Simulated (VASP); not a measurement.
Write the native input for VASP 6.6.1 that does the following.

- Task: single point
- Functional: PBE
- Dispersion: D3(BJ)
- Potentials or basis: VASP PAW PBE potentials, release 64 (Si, Ge_d)
- Cutoff: 410 eV
- k mesh: 9 × 9 × 1
- Occupations: gaussian, width 0.1 eV
- Spin: no spin polarisation
- Dipole correction: yes
- Further INCAR settings: ALGO = Normal; EDIFF = 1e-06; NBANDS = 16; NELMDL = -8

The structure of SiGe lies in POSCAR:

```
SiGe
1.0
    3.9009299137      0.0000000000      0.0000000000
   -1.9504649569      3.3783044037      0.0000000000
    0.0000000000      0.0000000000     18.4848139427
Si Ge
1 1
Direct
    0.0000000000      1.0000000000      0.4752449210
    0.3333333333      0.6666666667      0.4434345656
```

The input as run:

INCAR

```
SYSTEM = SiGe
PREC = Accurate
ENCUT = 410
EDIFF = 1E-6
ISMEAR = 0
SIGMA = 0.1
LREAL = .FALSE.
LASPH = .TRUE.
NELM = 120
ALGO = Normal
ISIF = 2
LWAVE = .FALSE.
LCHARG = .FALSE.
LDIPOL = .TRUE.
IDIPOL = 3
DIPOL = 0.5 0.5 0.459
GGA = PE
IVDW = 12
NBANDS = 16
GGA_COMPAT = .FALSE.
NELMDL = -8
```

KPOINTS

```
Automatic mesh
0
G
  9 9 1
  0 0 0
```

Potentials or basis: VASP PAW PBE potentials, release 64 (Si, Ge_d).

Command:

```sh
$ cat potpaw_PBE.64/Si/POTCAR potpaw_PBE.64/Ge_d/POTCAR > POTCAR
$ mpirun -np 1 vasp_std > vasp.out
```

It gave:

```json
{
  "Largest force": "0.024 eV/Å",
  "Dispersion energy per atom": "-0.174 eV"
}
```

Run time: 55 s on 1 thread of AMD EPYC 7R43 64-Core Processor (Zen 3), with other jobs on the host, peak memory 0.27 GiB.
